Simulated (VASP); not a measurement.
# NdZrS2 (P4mm) in VASP: relaxation of cell and atoms with PBE

Aim: the relaxation of cell and atoms of NdZrS2 with PBE.

All numbers are computed with VASP 6.6.1; they aren't measurements. Logs are shortened: lines on timing, memory, paths and dates and some standing lists are left out, and cuts for length are marked.

### 1 The cell of the first run

It takes space group P4mm (No. 99, tetragonal). The conventional cell has a = 4.260 Å, b = 4.260 Å, c = 6.136 Å, α = 90.00°, β = 90.00°, γ = 90.00°. Within 3.1 Å of Nd (site symmetry 4mm) lie 4 S at 2.35 Å and 1 Zr at 2.52 Å. Within 3.3 Å of Zr (site symmetry 4mm) lie 1 Nd at 2.52 Å and 4 S at 2.63 Å. S (site symmetry 2mm) has 2 Nd at 2.35 Å and 2 Zr at 2.63 Å and 4 S at 3.01 Å within 3.1 Å.

The cell was generated, and may not be a known phase.

### 2 Relaxation of cell and atoms, PBE

INCAR reads:

```
PREC = Accurate ; ENCUT = 500
EDIFF = 1E-7 ; ISMEAR = 0
SIGMA = 0.2 ; LREAL = F
LASPH = T ; NELM = 200
ALGO = Normal ; ISIF = 3
LWAVE = F ; LCHARG = F
GGA = PE ; IBRION = 2
NSW = 36 ; EDIFFG = -0.08
GGA_COMPAT = F ; NELMIN = 4
LMAXMIX = 6
```

KPOINTS reads:

```
regular mesh
0
Gamma
  5 5 3
```

POSCAR reads:

```
NdZrS2
1.0
    4.2601608100      0.0000000000      0.0000000000
    0.0000000000      4.2601608100      0.0000000000
    0.0000000000      0.0000000000      6.1364137300
Nd Zr S
1 1 2
Direct
    0.0000000000      0.0000000000      0.3556454300
    0.0000000000      0.0000000000      0.9444581900
    0.5000000000      0.0000000000      0.1947510000
    0.0000000000      0.5000000000      0.1947510000
```

Potentials or basis: VASP PAW PBE potentials, release 64 (Nd_3, Zr_sv, S), 4f in core.

On the command line:

```bash
$ cat potpaw_PBE.64/Nd_3/POTCAR potpaw_PBE.64/Zr_sv/POTCAR potpaw_PBE.64/S/POTCAR > POTCAR
$ mpirun -np 1 vasp_std > vasp.out
```

OUTCAR:

```text
PREC = Accurate
   ENCUT = 500
   EDIFF = 1E-7
   ISMEAR = 0
   LREAL = F
   LASPH = T
   NELM = 200
   ISIF = 3
   GGA = PE
   IBRION = 2
   NSW = 36
   EDIFFG = -0.08
   NELMIN = 4

 ion  position               nearest neighbor table
   1  0.000  0.000  0.356-   3 2.35   4 2.35   4 2.35   3 2.35   2 2.52   2 3.61
   2  0.000  0.000  0.944-   1 2.52   3 2.63   4 2.63   4 2.63   3 2.63   1 3.61
   3  0.500  0.000  0.195-   1 2.35   1 2.35   2 2.63   2 2.63
   4  0.000  0.500  0.195-   1 2.35   1 2.35   2 2.63   2 2.63

  LATTYP: Found a simple tetragonal cell.
 ALAT       =     4.2601608100
 C/A-ratio  =     1.4404183325

  Lattice vectors:

 A1 = (   4.2601608100,   0.0000000000,   0.0000000000)
 A2 = (   0.0000000000,   4.2601608100,   0.0000000000)
 A3 = (   0.0000000000,   0.0000000000,   6.1364137300)

Analysis of symmetry for initial positions (statically):
=====================================================================
 Subroutine PRICEL returns:
 Original cell was already a primitive cell.

 Routine SETGRP: Setting up the symmetry group for a
 simple tetragonal supercell.

 Subroutine GETGRP returns: Found  8 space group operations
 (whereof  8 operations were pure point group operations)
 out of a pool of 16 trial point group operations.

The static configuration has the point symmetry C_4v.

Analysis of symmetry for dynamics (positions and initial velocities):
=====================================================================
 Subroutine PRICEL returns:
 Original cell was already a primitive cell.

 Routine SETGRP: Setting up the symmetry group for a
 simple tetragonal supercell.

 Subroutine GETGRP returns: Found  8 space group operations
 (whereof  8 operations were pure point group operations)
 out of a pool of 16 trial point group operations.

The dynamic configuration has the point symmetry C_4v.

 Subroutine INISYM returns: Found  8 space group operations
 (whereof  8 operations are pure point group operations),
 and found     1 'primitive' translations

----------------------------------------------------------------------------------------

                                     Primitive cell

  volume of cell :     111.3696

  direct lattice vectors                    reciprocal lattice vectors
     4.260160810  0.000000000  0.000000000     0.234732923  0.000000000  0.000000000
     0.000000000  4.260160810  0.000000000     0.000000000  0.234732923  0.000000000
     0.000000000  0.000000000  6.136413730     0.000000000  0.000000000  0.162961633

  length of vectors
     4.260160810  4.260160810  6.136413730     0.234732923  0.234732923  0.162961633

  position of ions in fractional coordinates (direct lattice)
     0.000000000  0.000000000  0.355645430
     0.000000000  0.000000000  0.944458190
     0.500000000  0.000000000  0.194751000
     0.000000000  0.500000000  0.194751000

  ion indices of the primitive-cell ions
   primitive index   ion index
                 1           1
                 2           2
                 3           3
                 4           4

----------------------------------------------------------------------------------------

 KPOINTS: regular mesh

Automatic generation of k-mesh.
 Grid dimensions read from file:
 generate k-points for:    5    5    3

 Generating k-lattice:

  Cartesian coordinates                     Fractional coordinates (reciprocal lattice)
     0.046946585  0.000000000  0.000000000     0.200000000  0.000000000  0.000000000
     0.000000000  0.046946585  0.000000000     0.000000000  0.200000000  0.000000000
     0.000000000  0.000000000  0.054320544     0.000000000  0.000000000  0.333333333

  Length of vectors
     0.046946585  0.046946585  0.054320544

  Shift w.r.t. Gamma in fractional coordinates (k-lattice)
     0.000000000  0.000000000  0.000000000

 Subroutine IBZKPT returns following result:
 ===========================================

 Found     12 irreducible k-points:

 Following reciprocal coordinates:
            Coordinates               Weight
  0.000000  0.000000  0.000000      1.000000
  0.200000  0.000000  0.000000      4.000000
  0.400000  0.000000  0.000000      4.000000
  0.200000  0.200000  0.000000      4.000000
  0.400000  0.200000  0.000000      8.000000
  0.400000  0.400000  0.000000      4.000000
  0.000000  0.000000  0.333333      2.000000
  0.200000  0.000000  0.333333      8.000000
  0.400000  0.000000  0.333333      8.000000
  0.200000  0.200000  0.333333      8.000000
  0.400000  0.200000  0.333333     16.000000
  0.400000  0.400000  0.333333      8.000000
   k-points           NKPTS =     12   k-points in BZ     NKDIM =     12   number of bands    NBANDS=     21
   number of dos      NEDOS =    301   number of ions     NIONS =      4
   total plane-waves  NPLWV =  49152
   dimension x,y,z NGX =    32 NGY =   32 NGZ =   48
   dimension x,y,z NGXF=    64 NGYF=   64 NGZF=   96
   ions per type =               1   1   2
   NGX,Y,Z   is equivalent  to a cutoff of  12.49, 12.49, 13.00 a.u.
   NGXF,Y,Z  is equivalent  to a cutoff of  24.97, 24.97, 26.01 a.u.
 SYSTEM =  unknown system
   PREC   = accura    normal or accurate (medium, high low for compatibility)
   ISTART =      0    job   : 0-new  1-cont  2-samecut
   ICHARG =      2    charge: 1-file 2-atom 10-const
   ISPIN  =      1    spin polarized calculation?
   LNONCOLLINEAR =      F non collinear calculations
   LSORBIT =      F    spin-orbit coupling
   LASPH  =      T    aspherical Exc in radial PAW
   ENCUT  =  500.0 eV  36.75 Ry    6.06 a.u.   7.77  7.77 11.19*2*pi/ulx,y,z
   NELM   =    200;   NELMIN=  4; NELMDL= -5     # of ELM steps
   EDIFF  = 0.1E-06   stopping-criterion for ELM
   LREAL  =      F    real-space projection
   EDIFFG = -.8E-01   stopping-criterion for IOM
   NSW    =     36    number of steps for IOM
   IBRION =      2    ionic relax: 0-MD 1-quasi-New 2-CG
   NFREE  =      1    steps in history (QN), initial steepest desc. (CG)
   ISIF   =      3    stress and relaxation
   ISYM   =      2    0-nonsym 1-usesym 2-fastsym
   POTIM  = 0.5000    time-step for ionic-motion
   TEBEG  =    0.0;   TEEND  =   0.0 temperature during run
   PSTRESS=    0.0 pullay stress
   NELECT =      35.0000    total number of electrons
   NUPDOWN=      -1.0000    fix difference up-down
   EMIN   =  10.00;   EMAX   =-10.00  energy-range for DOS
   EFERMI =   0.00;   METHOD = LEGACY
   ISMEAR =     0;   SIGMA  =   0.20  broadening in eV -4-tet -1-fermi 0-gaus
   EFERMI_NEDOS =   21; number of points for ismear=-14 and -15
   IALGO  =     38    algorithm
   IMIX   =      4    mixing-type and parameters
     AMIX     =   0.40;   BMIX     =  1.00
     AMIX_MAG =   1.60;   BMIX_MAG =  1.00
  volume/ion in A,a.u.               =      27.84       187.89
  Fermi-wavevector in a.u.,A,eV,Ry     =   1.113035  2.103330 16.855521  1.238846
  Thomas-Fermi vector in A             =   2.249615
   LORBIT       =      0    0 simple, 1 ext, 2 COOP (PROOUT), +10 PAW based schemes
   GGA     = PE    functional components
   LHFCALC =     F    Hartree Fock is set to
   AEXX    =    0.0000 exact exchange contribution
   IVDW    =     0    specifies the selected vdW correction
   LEPSILON=     F    determine dielectric tensor
   LRPA    =     F    only Hartree local field effects (RPA)
 conjugate gradient relaxation of ions
 non-spin polarized calculation
 Gauss-broadening in eV      SIGMA  =   0.20
  energy-cutoff  :      500.00
  volume of cell :      111.37
 maximum number of plane-waves:      2840
 NGX is ok and might be reduce to    32
   NGX = 15   NGY = 15   NGZ = 23

--------------------------------------- Ionic step        1  -------------------------------------------

 number of electron      35.0000003 magnetization

 Free energy of the ion-electron system (eV)
  ---------------------------------------------------
  ext. energy  EPLUGINS =         0.00000000
  ---------------------------------------------------
  free energy    TOTEN  =       -19.50821404 eV

  energy without entropy =      -19.42084857  energy(sigma->0) =      -19.46453131

 E-fermi :   4.3567     XC(G=0):  -8.8878

 val. band max:        4.3519365542   @ k =   0.4000   0.2000   0.3333
 cond. band min:       4.4109796638   @ k =   0.4000   0.4000   0.0000
 fundamental gap:      0.0590431096
 Fermi energy:         4.3567423376

 k-point     1 :       0.0000    0.0000    0.0000
  band No.  band energies     occupation
      1     -45.4861      2.00000
      2     -32.9880      2.00000
      3     -23.6383      2.00000
      4     -23.5929      2.00000
      5     -23.5929      2.00000
      6     -14.8313      2.00000
[... 384 lines left out ...]
  FREE ENERGIE OF THE ION-ELECTRON SYSTEM (eV)
  ---------------------------------------------------
  free  energy   TOTEN  =       -23.2681795680 eV

  energy  without entropy=      -23.1410318892  energy(sigma->0) =      -23.20460573

[... ionic steps 4 to 8 ...]

--------------------------------------- Ionic step        9  -------------------------------------------

 number of electron      34.9999997 magnetization

------------------------ aborting loop because EDIFF is reached ----------------------------------------

  FORCE on cell =-STRESS in cart. coord.  units (eV):
  Direction    XX          YY          ZZ          XY          YZ          ZX
  --------------------------------------------------------------------------------------
  -------------------------------------------------------------------------------------
  Total       -0.9697374     -0.9697374     -0.5200506      0.0000000      0.0000000      0.0000000
  in kB      -11.5433555    -11.5433555     -6.1904688      0.0000000      0.0000000      0.0000000
  external PRESSURE =      -9.7590600 kB  Pullay stress =       0.0000000 kB
[... 61 lines left out ...]
  energy  without entropy=      -23.9203435250  energy(sigma->0) =      -23.97955044

--------------------------------------- Ionic step       11  -------------------------------------------

 number of electron      35.0000000 magnetization

 Free energy of the ion-electron system (eV)
  ---------------------------------------------------
  ext. energy  EPLUGINS =         0.00000000
  ---------------------------------------------------
  free energy    TOTEN  =       -24.04360997 eV

  energy without entropy =      -23.92238719  energy(sigma->0) =      -23.98299858

 E-fermi :   3.2432     XC(G=0):  -8.3116

 val. band max:        3.2408198768   @ k =   0.0000   0.0000   0.3333
 cond. band min:       3.2563001613   @ k =   0.4000   0.4000   0.3333
 fundamental gap:      0.0154802845
 Fermi energy:         3.2431815999

 k-point     1 :       0.0000    0.0000    0.0000
  band No.  band energies     occupation
      1     -46.2248      2.00000
      2     -35.2112      2.00000
      3     -24.3764      2.00000
      4     -24.3764      2.00000
      5     -24.1674      2.00000
      6     -16.4012      2.00000
[... 308 lines left out ...]
  FREE ENERGIE OF THE ION-ELECTRON SYSTEM (eV)
  ---------------------------------------------------
  free  energy   TOTEN  =       -24.0436099663 eV

  energy  without entropy=      -23.9223871910  energy(sigma->0) =      -23.98299858

 reached required accuracy - stopping structural energy minimisation
```

It took 3.4 min on 1 thread of AMD EPYC 9R45 (Zen 5), shared host; peak memory 0.21 GiB.

Results:

- Free energy: -24.0436 eV
- Relaxed volume: 33.12 Å³/atom
- Relaxed cell: a = 4.560 Å, b = 4.560 Å, c = 6.372 Å, α = 90.00°, β = 90.00°, γ = 90.00°
- Space group after relaxing (to 0.1 Å): P4mm (No. 99)
- Energy gained by relaxing: 1133.8 meV/atom
- Ionic steps: 11
- Pressure after relaxing: -0.1 GPa
- Largest force after relaxing: 0.039 eV/Å
- Band gap on the k mesh: zero (an odd number of electrons rules out a gap without spin polarisation)

Forces on the atoms (eV/Å):
```
Nd   0.000  0.000 -0.005
Zr   0.000  0.000 -0.039
S    0.000  0.000  0.022
S    0.000  0.000  0.022
```

Step by step:
| step | energy change (eV) | largest force (eV/Å) | pressure (GPa) | volume (Å³) |
| --- | --- | --- | --- | --- |
| 1 | 0.0000 | 12.5002 | 25.66 | 111.37 |
| 2 | -0.2983 | 3.8925 | -8.99 | 199.63 |
| 3 | -3.7600 | 2.9229 | -4.29 | 144.13 |
| 4 | -3.8133 | 2.7082 | -3.18 | 140.99 |
| 5 | -3.8264 | 2.4907 | -2.05 | 138.23 |
| 6 | -4.3479 | 1.1744 | -0.45 | 133.11 |
| 7 | -4.4804 | 0.9312 | 2.03 | 128.94 |
| 8 | -4.4819 | 0.9157 | 1.72 | 129.36 |
| 9 | -4.5239 | 0.3235 | -0.98 | 134.60 |
| 10 | -4.5305 | 0.1303 | -0.30 | 133.12 |
| 11 | -4.5354 | 0.0395 | -0.06 | 132.49 |

Final structure:
```
Nd Zr S
1.0
     4.55975    0.00000    0.00000
     0.00000    4.55975    0.00000
     0.00000    0.00000    6.37227
Nd Zr S
1 1 2
Direct
  0.00000 0.00000 0.42285
  0.00000 0.00000 0.96527
  0.50000 0.00000 0.15074
  0.00000 0.50000 0.15074
```

Caveat: the volume moved by over 15 % at a fixed basis, so the end points are rough; spin-orbit coupling is left out, which moves the levels of the heavy elements; the 4f electrons are frozen in the core, so they carry no moment and show no levels; an odd number of electrons without spin polarisation forces a metal; a magnetic or distorted state may lie lower; the run has no spin polarisation; the relaxation stopped at a loose force limit of 0.08 eV/Å, so its end isn't a converged minimum. Spin polarisation is off, so any magnetic state and its effect on volume and gap are missing.
